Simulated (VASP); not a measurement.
# AsIr (P4_2/mmc) in VASP: notebook

Runs on AsIr. Level: PBEsol. Tasks: single point.

Program: VASP 6.6.1. These are calculated values, not measurements. Logs are shortened: lines on timing, memory, paths and dates and some standing lists are left out, and cuts for length are marked.

### Step 1. The cell of the first run

It takes space group P4_2/mmc (No. 131, tetragonal). Conventional cell: a = 2.889 Å, b = 2.889 Å, c = 7.742 Å, α = 90.00°, β = 90.00°, γ = 90.00°. Ir (site symmetry mmm) has 4 As at 2.42 Å and 4 Ir at 2.89 Å within 3.2 Å. Within 3.2 Å of As (site symmetry -4m2) lie 4 Ir at 2.42 Å and 4 As at 2.89 Å.

### Step 2. Single point, PBEsol (16.16 Å³/atom)

INCAR

```
PREC     = Accurate       # precision mode
ENCUT    = 560            # plane-wave cutoff, eV
EDIFF    = 1E-6           # SCF threshold, eV
ISMEAR   = 0              # smearing method
SIGMA    = 0.05           # smearing width, eV
LREAL    = False          # projectors in reciprocal space
LASPH    = True           # aspherical terms in the spheres
NELM     = 120            # most SCF steps
ALGO     = Normal         # electronic algorithm
ISIF     = 2              # what is computed and relaxed
LWAVE    = False          # write WAVECAR
LCHARG   = True           # write CHGCAR
GGA      = PS             # functional
LELF     = True           # ELF
LVHAR    = True         
NBANDS   = 40             # bands
GGA_COMPAT= False
```

KPOINTS

```
Automatic mesh
0
Gamma
  8 8 8
```

POSCAR

```
AsIr
1.0
    2.8892382852      0.0000000000      0.0000000000
    0.0000000000      2.8892382852      0.0000000000
    0.0000000000      0.0000000000      7.7417272410
Ir As
2 2
Direct
    0.0000000000      0.5000000000      0.0000000000
    0.5000000000      0.0000000000      0.5000000000
    0.0000000000      0.0000000000      0.2500000000
    0.0000000000      0.0000000000      0.7500000000
```

Potentials or basis: VASP PAW PBE potentials, release 64 (Ir_sv_GW, As_d).

The run is started by

```bash
cat potpaw_PBE.64/Ir_sv_GW/POTCAR potpaw_PBE.64/As_d/POTCAR > POTCAR
mpirun -np 1 vasp_std > vasp.out
```

OUTCAR:

```text
PREC = Accurate
   ENCUT = 560
   EDIFF = 1E-6
   ISMEAR = 0
   LREAL = False
   LASPH = True
   NELM = 120
   ISIF = 2
   GGA = PS

 ion  position               nearest neighbor table
   1  0.000  0.500  0.000-   3 2.42   4 2.42   3 2.42   4 2.42
   2  0.500  0.000  0.500-   3 2.42   4 2.42   3 2.42   4 2.42
   3  0.000  0.000  0.250-   1 2.42   2 2.42   1 2.42   2 2.42
   4  0.000  0.000  0.750-   1 2.42   2 2.42   1 2.42   2 2.42

  LATTYP: Found a simple tetragonal cell.
 ALAT       =     2.8892382852
 C/A-ratio  =     2.6795045880

  Lattice vectors:

 A1 = (   2.8892382852,   0.0000000000,   0.0000000000)
 A2 = (   0.0000000000,   2.8892382852,   0.0000000000)
 A3 = (   0.0000000000,   0.0000000000,   7.7417272410)

Analysis of symmetry for initial positions (statically):
=====================================================================
 Subroutine PRICEL returns:
 Original cell was already a primitive cell.

 Routine SETGRP: Setting up the symmetry group for a
 simple tetragonal supercell.

 Subroutine GETGRP returns: Found 16 space group operations
 (whereof  8 operations were pure point group operations)
 out of a pool of 16 trial point group operations.

The static configuration has the point symmetry D_2h.
 The point group associated with its full space group is D_4h.

Analysis of symmetry for dynamics (positions and initial velocities):
=====================================================================
 Subroutine PRICEL returns:
 Original cell was already a primitive cell.

 Routine SETGRP: Setting up the symmetry group for a
 simple tetragonal supercell.

 Subroutine GETGRP returns: Found 16 space group operations
 (whereof  8 operations were pure point group operations)
 out of a pool of 16 trial point group operations.

The dynamic configuration has the point symmetry D_2h.
 The point group associated with its full space group is D_4h.

 Subroutine INISYM returns: Found 16 space group operations
 (whereof  8 operations are pure point group operations),
 and found     1 'primitive' translations

----------------------------------------------------------------------------------------

                                     Primitive cell

  volume of cell :      64.6256

  direct lattice vectors                    reciprocal lattice vectors
     2.889238285  0.000000000  0.000000000     0.346111986  0.000000000  0.000000000
     0.000000000  2.889238285  0.000000000     0.000000000  0.346111986  0.000000000
     0.000000000  0.000000000  7.741727241     0.000000000  0.000000000  0.129170141

  length of vectors
     2.889238285  2.889238285  7.741727241     0.346111986  0.346111986  0.129170141

  position of ions in fractional coordinates (direct lattice)
     0.000000000  0.500000000  0.000000000
     0.500000000  0.000000000  0.500000000
     0.000000000  0.000000000  0.250000000
     0.000000000  0.000000000  0.750000000

  ion indices of the primitive-cell ions
   primitive index   ion index
                 1           1
                 2           2
                 3           3
                 4           4

----------------------------------------------------------------------------------------

 KPOINTS: Automatic mesh

Automatic generation of k-mesh.
 Grid dimensions read from file:
 generate k-points for:    8    8    8

 Generating k-lattice:

  Cartesian coordinates                     Fractional coordinates (reciprocal lattice)
     0.043263998  0.000000000  0.000000000     0.125000000  0.000000000  0.000000000
     0.000000000  0.043263998  0.000000000     0.000000000  0.125000000  0.000000000
     0.000000000  0.000000000  0.016146268     0.000000000  0.000000000  0.125000000

  Length of vectors
     0.043263998  0.043263998  0.016146268

  Shift w.r.t. Gamma in fractional coordinates (k-lattice)
     0.000000000  0.000000000  0.000000000

 Subroutine IBZKPT returns following result:
 ===========================================

 Found     75 irreducible k-points:

 Following reciprocal coordinates:
            Coordinates               Weight
  0.000000  0.000000  0.000000      1.000000
  0.125000  0.000000  0.000000      4.000000
  0.250000  0.000000  0.000000      4.000000
  0.375000  0.000000  0.000000      4.000000
  0.500000  0.000000  0.000000      2.000000
  0.125000  0.125000  0.000000      4.000000
[... 16 lines left out ...]
  0.375000  0.125000  0.125000     16.000000
  0.500000  0.125000  0.125000      8.000000
 [... further k-points ...]
   k-points           NKPTS =     75   k-points in BZ     NKDIM =     75   number of bands    NBANDS=     40
   number of dos      NEDOS =    301   number of ions     NIONS =      4
   total plane-waves  NPLWV =  34560
   dimension x,y,z NGX =    24 NGY =   24 NGZ =   60
   dimension x,y,z NGXF=    48 NGYF=   48 NGZF=  120
   ions per type =               2   2
   NGX,Y,Z   is equivalent  to a cutoff of  13.81, 13.81, 12.88 a.u.
   NGXF,Y,Z  is equivalent  to a cutoff of  27.62, 27.62, 25.77 a.u.
 SYSTEM =  unknown system
   PREC   = accura    normal or accurate (medium, high low for compatibility)
   ISTART =      0    job   : 0-new  1-cont  2-samecut
   ICHARG =      2    charge: 1-file 2-atom 10-const
   ISPIN  =      1    spin polarized calculation?
   LNONCOLLINEAR =      F non collinear calculations
   LSORBIT =      F    spin-orbit coupling
   LASPH  =      T    aspherical Exc in radial PAW
   ENCUT  =  560.0 eV  41.16 Ry    6.42 a.u.   5.57  5.57 14.94*2*pi/ulx,y,z
   NELM   =    120;   NELMIN=  2; NELMDL= -5     # of ELM steps
   EDIFF  = 0.1E-05   stopping-criterion for ELM
   LREAL  =      F    real-space projection
[... 7 lines left out ...]
   TEBEG  =    0.0;   TEEND  =   0.0 temperature during run
   PSTRESS=    0.0 pullay stress
   NELECT =      64.0000    total number of electrons
   NUPDOWN=      -1.0000    fix difference up-down
   EMIN   =  10.00;   EMAX   =-10.00  energy-range for DOS
   EFERMI =   0.00;   METHOD = LEGACY
   ISMEAR =     0;   SIGMA  =   0.05  broadening in eV -4-tet -1-fermi 0-gaus
   EFERMI_NEDOS =   21; number of points for ismear=-14 and -15
   IALGO  =     38    algorithm
   IMIX   =      4    mixing-type and parameters
     AMIX     =   0.40;   BMIX     =  1.00
     AMIX_MAG =   1.60;   BMIX_MAG =  1.00
  volume/ion in A,a.u.               =      16.16       109.03
  Fermi-wavevector in a.u.,A,eV,Ry     =   1.631799  3.083653 36.229152  2.662768
  Thomas-Fermi vector in A             =   2.723875
   LORBIT       =      0    0 simple, 1 ext, 2 COOP (PROOUT), +10 PAW based schemes
   GGA     = PS    functional components
   LHFCALC =     F    Hartree Fock is set to
   AEXX    =    0.0000 exact exchange contribution
   IVDW    =     0    specifies the selected vdW correction
   LEPSILON=     F    determine dielectric tensor
   LRPA    =     F    only Hartree local field effects (RPA)
 non-spin polarized calculation
 Gauss-broadening in eV      SIGMA  =   0.05
  energy-cutoff  :      560.00
  volume of cell :       64.63
 maximum number of plane-waves:      1966
 NGX is ok and might be reduce to    24

 number of electron      63.9999996 magnetization

 Free energy of the ion-electron system (eV)
  ---------------------------------------------------
  ext. energy  EPLUGINS =         0.00000000
  ---------------------------------------------------
  free energy    TOTEN  =       -30.97839413 eV

  energy without entropy =      -30.97446419  energy(sigma->0) =      -30.97642916

 E-fermi :   8.1172     XC(G=0): -13.0531

 val. band max:        8.1166170350   @ k =   0.5000   0.2500   0.3750
 cond. band min:       8.1326294386   @ k =   0.3750   0.1250   0.0000
 fundamental gap:      0.0160124036
 Fermi energy:         8.1172116494

 k-point     1 :       0.0000    0.0000    0.0000
  band No.  band energies     occupation
      1     -84.2518      2.00000
      2     -84.2512      2.00000
      3     -41.4156      2.00000
      4     -41.4093      2.00000
      5     -41.1334      2.00000
      6     -41.1334      2.00000
[... 32 lines left out ...]
     39      15.8053      0.00000
     40      16.4818      0.00000

 k-point     2 :       0.1250    0.0000    0.0000
  band No.  band energies     occupation
      1     -84.2504      2.00000
      2     -84.2501      2.00000
      3     -41.4122      2.00000
      4     -41.4062      2.00000
      5     -41.1679      2.00000
      6     -41.1310      2.00000
[... 32 lines left out ...]
     39      16.7639      0.00000
     40      17.9204      0.00000

 k-point     3 :       0.2500    0.0000    0.0000
  band No.  band energies     occupation
      1     -84.2473      2.00000
      2     -84.2466      2.00000
      3     -41.4039      2.00000
      4     -41.3982      2.00000
      5     -41.2505      2.00000
      6     -41.1252      2.00000
[... 32 lines left out ...]
     39      17.1199      0.00000
     40      18.2410      0.00000

 k-point     4 :       0.3750    0.0000    0.0000
  band No.  band energies     occupation
      1     -84.2442      2.00000
      2     -84.2433      2.00000
      3     -41.3964      2.00000
      4     -41.3898      2.00000
      5     -41.3323      2.00000
      6     -41.1194      2.00000
[... 32 lines left out ...]
     39      16.4858      0.00000
     40      17.0929      0.00000
[... 772 lines left out ...]
     39      18.4078      0.00000
     40      18.8113      0.00000

 k-point    23 :       0.3750    0.1250    0.1250
  band No.  band energies     occupation
      1     -84.2428      2.00000
      2     -84.2420      2.00000
      3     -41.3926      2.00000
      4     -41.3871      2.00000
      5     -41.3293      2.00000
      6     -41.1533      2.00000
[... 32 lines left out ...]
     39      16.2291      0.00000
     40      17.5619      0.00000

 k-point    24 :       0.5000    0.1250    0.1250
  band No.  band energies     occupation
      1     -84.2416      2.00000
      2     -84.2406      2.00000
      3     -41.3896      2.00000
      4     -41.3835      2.00000
      5     -41.3628      2.00000
      6     -41.1509      2.00000
[... 32 lines left out ...]
     39      14.0587      0.00000
     40      16.5845      0.00000

 [... further k-points ...]
[... 5 lines left out ...]
  --------------------------------------------------------------------------------------
  -------------------------------------------------------------------------------------
  Total        1.1976860      1.1976860      1.1532739      0.0000000      0.0000000      0.0000000
  in kB       29.6926496     29.6926496     28.5916001      0.0000000      0.0000000      0.0000000
  external PRESSURE =      29.3256331 kB  Pullay stress =       0.0000000 kB

 VOLUME and BASIS-vectors are now :
 -----------------------------------------------------------------------------
  energy-cutoff  :      560.00
  volume of cell :       64.63
      direct lattice vectors                 reciprocal lattice vectors
     2.889238285  0.000000000  0.000000000     0.346111986  0.000000000  0.000000000
     0.000000000  2.889238285  0.000000000     0.000000000  0.346111986  0.000000000
     0.000000000  0.000000000  7.741727241     0.000000000  0.000000000  0.129170141

 POSITION                                       TOTAL-FORCE (eV/Angst)
 -----------------------------------------------------------------------------------
      0.00000      1.44462      0.00000         0.000000      0.000000      0.000000
      1.44462      0.00000      3.87086         0.000000      0.000000      0.000000
      0.00000      0.00000      1.93543         0.000000      0.000000     -0.000000
      0.00000      0.00000      5.80630         0.000000      0.000000     -0.000000
 -----------------------------------------------------------------------------------
    total drift:                               -0.000000      0.000000     -0.000000

  FREE ENERGIE OF THE ION-ELECTRON SYSTEM (eV)
  ---------------------------------------------------
  free  energy   TOTEN  =       -30.9783941277 eV

  energy  without entropy=      -30.9744641900  energy(sigma->0) =      -30.97642916
```

Wall time 3 min (1 thread of Intel Xeon 6975P-C (Granite Rapids), shared host); peak memory 0.31 GiB.

What came out:

```
Free energy            : -30.9784 eV
Pressure               : 2.9 GPa
Band gap on the k mesh : zero (bands 32 and 33 overlap by 1.44 eV)
```

Stress tensor (GPa, compression positive):
```
2.97 0.00 0.00
0.00 2.97 0.00
0.00 0.00 2.86
```

Caveat: the PAW data sets were made with another functional, which shifts forces and pressure a little; spin-orbit coupling is left out, which moves the levels of the heavy elements.

### Step 3. Single point, PBEsol (15.83 Å³/atom)

This run uses another cell than the first one, of 15.83 Å³/atom.

INCAR

```
SYSTEM = AsIr
PREC = Accurate ; ENCUT = 560
EDIFF = 1E-6 ; ISMEAR = 0
SIGMA = 0.05 ; LREAL = .False.
LASPH = .True. ; NELM = 120
ALGO = Normal ; ISIF = 2
LWAVE = .False. ; LCHARG = .False.
GGA = PS ; NBANDS = 40
GGA_COMPAT = .False.
```

KPOINTS

```
Automatic mesh
0
Gamma
  8 8 8
  0 0 0
```

POSCAR

```
AsIr
1.0
    2.8621923730      0.0000000000      0.0000000000
    0.0000000000      2.8621923730      0.0000000000
    0.0000000000      0.0000000000      7.7277329447
Ir As
2 2
Direct
    0.0000000000      0.5000000000      0.0000000000
    0.5000000000      0.0000000000      0.5000000000
    0.0000000000      0.0000000000      0.2500000000
    0.0000000000      0.0000000000      0.7500000000
```

Potentials or basis: VASP PAW PBE potentials, release 64 (Ir_sv_GW, As_d).

The run is started by

```bash
cat potpaw_PBE.64/Ir_sv_GW/POTCAR potpaw_PBE.64/As_d/POTCAR > POTCAR
mpirun -np 1 vasp_std > vasp.out
```

Run time: 4.9 min. Hardware: 1 thread of AMD EPYC 7R13 (Zen 3), shared host; peak memory 0.28 GiB.

The run converged. Its results:

```
Free energy            : -30.9310 eV
Pressure               : 7.0 GPa
Band gap on the k mesh : zero (bands 32 and 33 overlap by 1.49 eV)
```

Stress tensor (GPa, compression positive):
```
7.08 0.00 0.00
0.00 7.08 0.00
0.00 0.00 6.97
```

Levels at points of the mesh, in eV from the Fermi level:
```
           k point  band 30  band 31  band 32  band 33  band 34  band 35
(0.00, 0.00, 0.00)    -1.70    -0.16    -0.14     2.16     2.16     3.19
(0.50, 0.00, 0.00)    -1.75    -1.63    -1.20     1.66     1.72     3.79
(0.50, 0.50, 0.00)    -2.35     0.84     0.86     0.86     0.94     1.85
(0.00, 0.00, 0.50)    -2.03    -0.15    -0.15     3.52     3.52     4.17
(0.50, 0.00, 0.50)    -1.76    -1.19     0.83     1.02     1.04     3.48
(0.50, 0.50, 0.50)    -2.41     0.64     0.64     1.13     1.13     2.47
```

Caveat: the cell stands under pressure; the PAW data sets were made with another functional, which shifts forces and pressure a little; spin-orbit coupling is left out, which moves the levels of the heavy elements.

The gap in the log of VASP goes by the Fermi energy; the results here count the filled bands.